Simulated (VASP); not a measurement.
# Cr (Im-3m) in VASP: further runs, part 2 of 3

VASP 6.6.1. The steps go on from the part before.

### Step 3. Single point, LDA

Input file INCAR:

```
SYSTEM = Cr
  ALGO = Normal
  EDIFF = 1E-6
  ENCUT = 500
  GGA = CA
  GGA_COMPAT = .FALSE.
  ISIF = 2
  ISMEAR = 0
  LASPH = .TRUE.
  LCHARG = .FALSE.
  LREAL = .FALSE.
  LWAVE = .FALSE.
  NBANDS = 12
  NELM = 120
  PREC = Accurate
  SIGMA = 0.6
```

Input file KPOINTS:

```
k-points
0
G
  16 16 16
  0 0 0
```

Input file POSCAR:

```
Cr
1.0
   -1.3942485114      1.3942485114      1.3942485114
    1.3942485114     -1.3942485114      1.3942485114
    1.3942485114      1.3942485114     -1.3942485114
Cr
1
Direct
    0.0000000000      0.0000000000      0.0000000000
```

Potentials or basis: VASP PAW LDA potentials, release 64 (Cr_pv).

On the command line:

```console
$ cat potpaw_LDA.64/Cr_pv/POTCAR > POTCAR
$ mpirun -np 1 vasp_std > vasp.out
```

OUTCAR:

```text
SYSTEM = Cr
   EDIFF = 1E-6
   ENCUT = 500
   GGA = CA
   ISIF = 2
   ISMEAR = 0
   LASPH = .TRUE.
   LREAL = .FALSE.
   NELM = 120
   PREC = Accurate

 ion  position               nearest neighbor table
   1  0.000  0.000  0.000-

  LATTYP: Found a body centered cubic cell.
 ALAT       =     2.7884970228

  Lattice vectors:

 A1 = (  -1.3942485114,   1.3942485114,   1.3942485114)
 A2 = (   1.3942485114,  -1.3942485114,   1.3942485114)
 A3 = (   1.3942485114,   1.3942485114,  -1.3942485114)

Analysis of symmetry for initial positions (statically):
=====================================================================
 Subroutine PRICEL returns:
 Original cell was already a primitive cell.

 Routine SETGRP: Setting up the symmetry group for a
 body centered cubic supercell.

 Subroutine GETGRP returns: Found 48 space group operations
 (whereof 48 operations were pure point group operations)
 out of a pool of 48 trial point group operations.

The static configuration has the point symmetry O_h .

Analysis of symmetry for dynamics (positions and initial velocities):
=====================================================================
 Subroutine PRICEL returns:
 Original cell was already a primitive cell.

 Routine SETGRP: Setting up the symmetry group for a
 body centered cubic supercell.

 Subroutine GETGRP returns: Found 48 space group operations
 (whereof 48 operations were pure point group operations)
 out of a pool of 48 trial point group operations.

The dynamic configuration has the point symmetry O_h .

 Subroutine INISYM returns: Found 48 space group operations
 (whereof 48 operations are pure point group operations),
 and found     1 'primitive' translations

----------------------------------------------------------------------------------------

                                     Primitive cell

  volume of cell :      10.8413

  direct lattice vectors                    reciprocal lattice vectors
    -1.394248511  1.394248511  1.394248511     0.000000000  0.358616126  0.358616126
     1.394248511 -1.394248511  1.394248511     0.358616126  0.000000000  0.358616126
     1.394248511  1.394248511 -1.394248511     0.358616126  0.358616126  0.000000000

  length of vectors
     2.414909260  2.414909260  2.414909260     0.507159789  0.507159789  0.507159789

  position of ions in fractional coordinates (direct lattice)
     0.000000000  0.000000000  0.000000000

  ion indices of the primitive-cell ions
   primitive index   ion index
                 1           1

----------------------------------------------------------------------------------------

 KPOINTS: k-points

Automatic generation of k-mesh.
 Grid dimensions read from file:
 generate k-points for:   16   16   16

 Generating k-lattice:

  Cartesian coordinates                     Fractional coordinates (reciprocal lattice)
     0.000000000  0.022413508  0.022413508     0.062500000  0.000000000  0.000000000
     0.022413508  0.000000000  0.022413508     0.000000000  0.062500000  0.000000000
     0.022413508  0.022413508  0.000000000     0.000000000  0.000000000  0.062500000

  Length of vectors
     0.031697487  0.031697487  0.031697487

  Shift w.r.t. Gamma in fractional coordinates (k-lattice)
     0.000000000  0.000000000  0.000000000

 Subroutine IBZKPT returns following result:
 ===========================================

 Found    145 irreducible k-points:

 Following reciprocal coordinates:
            Coordinates               Weight
  0.000000  0.000000  0.000000      1.000000
  0.062500  0.000000  0.000000     12.000000
  0.125000  0.000000  0.000000     12.000000
  0.187500  0.000000  0.000000     12.000000
  0.250000  0.000000  0.000000     12.000000
  0.312500  0.000000  0.000000     12.000000
[... 16 lines left out ...]
  0.187500  0.187500  0.000000     24.000000
  0.250000  0.187500  0.000000     48.000000
 [... further k-points ...]
   k-points           NKPTS =    145   k-points in BZ     NKDIM =    145   number of bands    NBANDS=     12
   number of dos      NEDOS =    301   number of ions     NIONS =      1
   total plane-waves  NPLWV =   5832
   dimension x,y,z NGX =    18 NGY =   18 NGZ =   18
   dimension x,y,z NGXF=    36 NGYF=   36 NGZF=   36
   ions per type =               1
   NGX,Y,Z   is equivalent  to a cutoff of  12.39, 12.39, 12.39 a.u.
   NGXF,Y,Z  is equivalent  to a cutoff of  24.78, 24.78, 24.78 a.u.
 SYSTEM =  Cr
   PREC   = accura    normal or accurate (medium, high low for compatibility)
   ISTART =      0    job   : 0-new  1-cont  2-samecut
   ICHARG =      2    charge: 1-file 2-atom 10-const
   ISPIN  =      1    spin polarized calculation?
   LNONCOLLINEAR =      F non collinear calculations
   LSORBIT =      F    spin-orbit coupling
   LASPH  =      T    aspherical Exc in radial PAW
   ENCUT  =  500.0 eV  36.75 Ry    6.06 a.u.   4.40  4.40  4.40*2*pi/ulx,y,z
   NELM   =    120;   NELMIN=  2; NELMDL= -5     # of ELM steps
   EDIFF  = 0.1E-05   stopping-criterion for ELM
   LREAL  =      F    real-space projection
   EDIFFG = 0.1E-04   stopping-criterion for IOM
   NSW    =      0    number of steps for IOM
   IBRION =     -1    ionic relax: 0-MD 1-quasi-New 2-CG
   NFREE  =      0    steps in history (QN), initial steepest desc. (CG)
   ISIF   =      2    stress and relaxation
   ISYM   =      2    0-nonsym 1-usesym 2-fastsym
   POTIM  = 0.5000    time-step for ionic-motion
   TEBEG  =    0.0;   TEEND  =   0.0 temperature during run
   PSTRESS=    0.0 pullay stress
   NELECT =      12.0000    total number of electrons
   NUPDOWN=      -1.0000    fix difference up-down
   EMIN   =  10.00;   EMAX   =-10.00  energy-range for DOS
   EFERMI =   0.00;   METHOD = LEGACY
   ISMEAR =     0;   SIGMA  =   0.60  broadening in eV -4-tet -1-fermi 0-gaus
   EFERMI_NEDOS =   21; number of points for ismear=-14 and -15
   IALGO  =     38    algorithm
   IMIX   =      4    mixing-type and parameters
     AMIX     =   0.40;   BMIX     =  1.00
     AMIX_MAG =   1.60;   BMIX_MAG =  1.00
  volume/ion in A,a.u.               =      10.84        73.16
  Fermi-wavevector in a.u.,A,eV,Ry     =   1.693460  3.200176 39.018901  2.867808
  Thomas-Fermi vector in A             =   2.774862
   LORBIT       =      0    0 simple, 1 ext, 2 COOP (PROOUT), +10 PAW based schemes
   GGA     = CA    functional components
   LHFCALC =     F    Hartree Fock is set to
   AEXX    =    0.0000 exact exchange contribution
   IVDW    =     0    specifies the selected vdW correction
   LEPSILON=     F    determine dielectric tensor
   LRPA    =     F    only Hartree local field effects (RPA)
 non-spin polarized calculation
 Gauss-broadening in eV      SIGMA  =   0.60
  energy-cutoff  :      500.00
  volume of cell :       10.84
 maximum number of plane-waves:       285
 NGX is ok and might be reduce to    18
   NGX =  9   NGY =  9   NGZ =  9

 number of electron      12.0000011 magnetization

 Free energy of the ion-electron system (eV)
  ---------------------------------------------------
  ext. energy  EPLUGINS =         0.00000000
  ---------------------------------------------------
  free energy    TOTEN  =       -10.69561101 eV

  energy without entropy =      -10.55199989  energy(sigma->0) =      -10.62380545

 E-fermi :  11.6812     XC(G=0): -14.3746

 val. band max:       11.6804293374   @ k =  -0.2500   0.3125   0.1250
 cond. band min:      11.6839662849   @ k =  -0.3125   0.3125   0.2500
 fundamental gap:      0.0035369474
 Fermi energy:        11.6811807303

 k-point     1 :       0.0000    0.0000    0.0000
  band No.  band energies     occupation
      1     -30.4802      2.00000
      2     -30.4802      2.00000
      3     -30.4802      2.00000
      4       3.7274      2.00000
      5      10.7470      1.97233
      6      10.7470      1.97233
      7      10.7470      1.97233
      8      12.9305      0.00323
      9      12.9305      0.00323
     10      17.1617      0.00000
     11      34.5507      0.00000
     12      34.5507      0.00000
[... 331 lines left out ...]
 k-point    24 :       0.2500    0.1875    0.0000
  band No.  band energies     occupation
      1     -31.3817      2.00000
      2     -30.8447      2.00000
      3     -30.5777      2.00000
      4       7.8146      2.00000
      5       9.3161      2.00000
      6      10.0310      1.99990
      7      12.5808      0.03396
      8      13.4343      0.00004
      9      15.2995      0.00000
     10      17.1610      0.00000
     11      26.3019      0.00000
     12      27.9283      0.00000

 [... further k-points ...]
[... 5 lines left out ...]
  --------------------------------------------------------------------------------------
  -------------------------------------------------------------------------------------
  Total        0.0644103      0.0644103      0.0644103     -0.0000000     -0.0000000      0.0000000
  in kB        9.5188651      9.5188651      9.5188651     -0.0000000     -0.0000000      0.0000000
  external PRESSURE =       9.5188651 kB  Pullay stress =       0.0000000 kB

 VOLUME and BASIS-vectors are now :
 -----------------------------------------------------------------------------
  energy-cutoff  :      500.00
  volume of cell :       10.84
      direct lattice vectors                 reciprocal lattice vectors
    -1.394248511  1.394248511  1.394248511     0.000000000  0.358616126  0.358616126
     1.394248511 -1.394248511  1.394248511     0.358616126  0.000000000  0.358616126
     1.394248511  1.394248511 -1.394248511     0.358616126  0.358616126  0.000000000

 POSITION                                       TOTAL-FORCE (eV/Angst)
 -----------------------------------------------------------------------------------
      0.00000      0.00000      0.00000         0.000000     -0.000000     -0.000000
 -----------------------------------------------------------------------------------
    total drift:                                0.000000     -0.000000      0.000000

  FREE ENERGIE OF THE ION-ELECTRON SYSTEM (eV)
  ---------------------------------------------------
  free  energy   TOTEN  =       -10.6956110091 eV

  energy  without entropy=      -10.5519998869  energy(sigma->0) =      -10.62380545
```

OSZICAR:

```text
N       E                     dE             d eps       ncg     rms          rms(c)
DAV:   1     0.761653325022E+02    0.76165E+02   -0.68961E+03  3504   0.117E+03
DAV:   2    -0.112245623116E+02   -0.87390E+02   -0.84019E+02  3556   0.292E+02
DAV:   3    -0.123292611757E+02   -0.11047E+01   -0.11002E+01  3776   0.396E+01
DAV:   4    -0.123346270298E+02   -0.53659E-02   -0.53658E-02  3740   0.277E+00
DAV:   5    -0.123346896391E+02   -0.62609E-04   -0.62610E-04  3740   0.274E-01    0.118E+01
DAV:   6    -0.107367749212E+02    0.15979E+01   -0.40839E+00  3628   0.347E+01    0.141E+00
DAV:   7    -0.107100623664E+02    0.26713E-01   -0.50863E-02  3544   0.318E+00    0.766E-01
DAV:   8    -0.106956025399E+02    0.14460E-01   -0.36278E-03  3784   0.980E-01    0.854E-02
DAV:   9    -0.106956056676E+02   -0.31278E-05   -0.40809E-04  3520   0.321E-01    0.153E-02
DAV:  10    -0.106956108314E+02   -0.51638E-05   -0.74532E-06  3812   0.474E-02    0.452E-03
DAV:  11    -0.106956110091E+02   -0.17763E-06   -0.25221E-07  1900   0.687E-03
   1 F= -.10695611E+02 E0= -.10623805E+02  d E =-.143611E+00
```

stdout:

```text
POSCAR found type information on POSCAR Cr
 POSCAR found :  1 types and       1 ions
 scaLAPACK will be used
 LDA part: xc-table for (Slater(with rela. corr.)+CA(PZ))
 , standard interpolation
 POSCAR, INCAR and KPOINTS ok, starting setup
 FFT: planning ... GRIDC
 FFT: planning ... GRID_SOFT
 FFT: planning ... GRID
 WAVECAR not read
 entering main loop
```

Run time: 22 s. Hardware: 1 thread of AMD EPYC 7R13, shared host; peak memory 0.09 GiB.

What came out:

```yaml
Free_energy: -10.6956 eV
Pressure: 1.0 GPa
Band_gap_on_the_k_mesh: zero (bands 6 and 7 overlap by 3.71 eV)
```

Levels at points of the mesh, in eV from the Fermi level:
```
           k point  band 4  band 5  band 6  band 7  band 8  band 9
(0.00, 0.00, 0.00)   -7.95   -0.93   -0.93   -0.93    1.25    1.25
(0.50, 0.00, 0.00)   -4.70   -2.63    1.28    1.44    1.63    3.21
(0.50, 0.50, 0.50)   -4.70   -4.70    2.77    2.77    2.77    5.48
```

Caveat: so wide a smearing shifts energies and pressures; an empty level that is flat over the whole mesh can mark a ghost state of the potentials, or a narrow d or f band; the run has no spin polarisation. Spin polarisation is off, so any magnetic state and its effect on volume and gap are missing.

(Continued in part 3 of 3.)
